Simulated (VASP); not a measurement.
Set up this calculation in VASP 6.6.1, as the native input.

| Property | Result |
| --- | --- |
| Task | relaxation of cell and atoms |
| Functional | r2SCAN |
| Potentials or basis | VASP PAW PBE potentials, release 64 (Si, C) |
| Cutoff | 660 eV |
| k mesh | 10 × 10 × 10 |
| Occupations | gaussian, width 0.01 eV |
| Spin | no spin polarisation |
| Dipole correction | no |
| Further INCAR settings | ALGO = Normal; EDIFF = 1e-07; IBRION = 2; EDIFFG = -0.001; NSW = 80; ISIF = 3 |

SiC:

```
Si C
1.0
     0.00000    2.17818    2.17818
     2.17818    0.00000    2.17818
     2.17818    2.17818    0.00000
Si C
1 1
Direct
  0.00000 0.00000 0.00000
  0.25000 0.25000 0.25000
```

These files were run (other wordings do the same):

POSCAR

```
SiC
1.0
    0.0000000000      2.1781773191      2.1781773191
    2.1781773191      0.0000000000      2.1781773191
    2.1781773191      2.1781773191      0.0000000000
Si C
1 1
Direct
    0.0000000000      0.0000000000      0.0000000000
    0.2500000000      0.2500000000      0.2500000000
```

INCAR.step1

```
SYSTEM = SiC
ALGO = Normal ; EDIFF = 1E-5
EDIFFG = -0.005 ; ENCUT = 660
GGA = PE ; GGA_COMPAT = .FALSE.
IBRION = 2 ; ISIF = 3
ISMEAR = 0 ; LASPH = .TRUE.
LCHARG = .FALSE. ; LREAL = .FALSE.
LWAVE = .TRUE. ; NELM = 120
NELMIN = 4 ; NSW = 100
PREC = Accurate ; SIGMA = 0.01
```

INCAR.step2

```
SYSTEM = SiC
ALGO = Normal ; EDIFF = 1E-7
EDIFFG = -0.001 ; ENCUT = 660
GGA_COMPAT = .FALSE. ; IBRION = 2
ISIF = 3 ; ISMEAR = 0
ISTART = 1 ; LASPH = .TRUE.
LCHARG = .FALSE. ; LMIXTAU = .TRUE.
LREAL = .FALSE. ; LWAVE = .FALSE.
METAGGA = R2SCAN ; NELM = 120
NELMIN = 4 ; NSW = 80
PREC = Accurate ; SIGMA = 0.01
```

KPOINTS

```
k-points
0
G
  10 10 10
  0 0 0
```

Potentials or basis: VASP PAW PBE potentials, release 64 (Si, C).

The run is started by

```bash
$ cat potpaw_PBE.64/Si/POTCAR potpaw_PBE.64/C/POTCAR > POTCAR
$ cp INCAR.step1 INCAR
$ mpirun -np 1 vasp_std > vasp.out
$ cp INCAR.step2 INCAR
$ mpirun -np 1 vasp_std > vasp.out
```

It gave:

```
Relaxed volume                        : 10.32 Å³/atom
Relaxed cell                          : a = 3.079 Å, b = 3.079 Å, c = 3.079 Å, α = 60.00°, β = 60.00°, γ = 60.00°
Space group after relaxing (to 0.1 Å) : F-43m (No. 216)
Energy gained by relaxing             : 0.0 meV/atom
Ionic steps                           : 3
Pressure after relaxing               : 0.0 GPa
Band gap on the k mesh                : 1.73 eV (least direct gap 5.06 eV)
```

Caveat: the PAW data sets were made with another functional, which shifts forces and pressure a little.

It took 76 s on 1 thread of Intel Xeon 8481C, on a shared host, peak memory 0.16 GiB.
